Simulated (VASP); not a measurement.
A run of VASP 6.6.1 is set up as follows.

INCAR

```
SYSTEM = InAs
PREC = Accurate
ENCUT = 500
EDIFF = 1E-6
ISMEAR = 0
SIGMA = 0.1
LREAL = .FALSE.
LASPH = .TRUE.
NELM = 120
ALGO = Normal
ISIF = 2
LWAVE = .FALSE.
LCHARG = .FALSE.
GGA = PE
NBANDS = 16
GGA_COMPAT = .FALSE.
```

Contents of KPOINTS:

```
Automatic mesh
0
G
  12 12 12
  0 0 0
```

The input POSCAR:

```
InAs
1.0
    0.0000000000      3.0932871362      3.0932871362
    3.0932871362      0.0000000000      3.0932871362
    3.0932871362      3.0932871362      0.0000000000
In As
1 1
Direct
    0.0000000000      0.0000000000      0.0000000000
    0.2500000000      0.2500000000      0.2500000000
```

Potentials or basis: VASP PAW PBE potentials, release 64 (In_d, As).

Command:

```console
$ cat potpaw_PBE.64/In_d/POTCAR potpaw_PBE.64/As/POTCAR > POTCAR
$ mpirun -np 1 vasp_std > vasp.out
```

Estimate the band gap on the k mesh.

zero (filled and empty bands touch).

Predict the pressure.

0.0 GPa.

Caveat: semilocal functionals underestimate gaps, and a narrow one can read as zero; spin-orbit coupling is left out, which moves the levels of the heavy elements.

Cost: the PBE single point behind this (2 atoms in its input) took 31 s on one MPI rank of Intel Xeon (Emerald Rapids). The host was shared, so the time is rough.
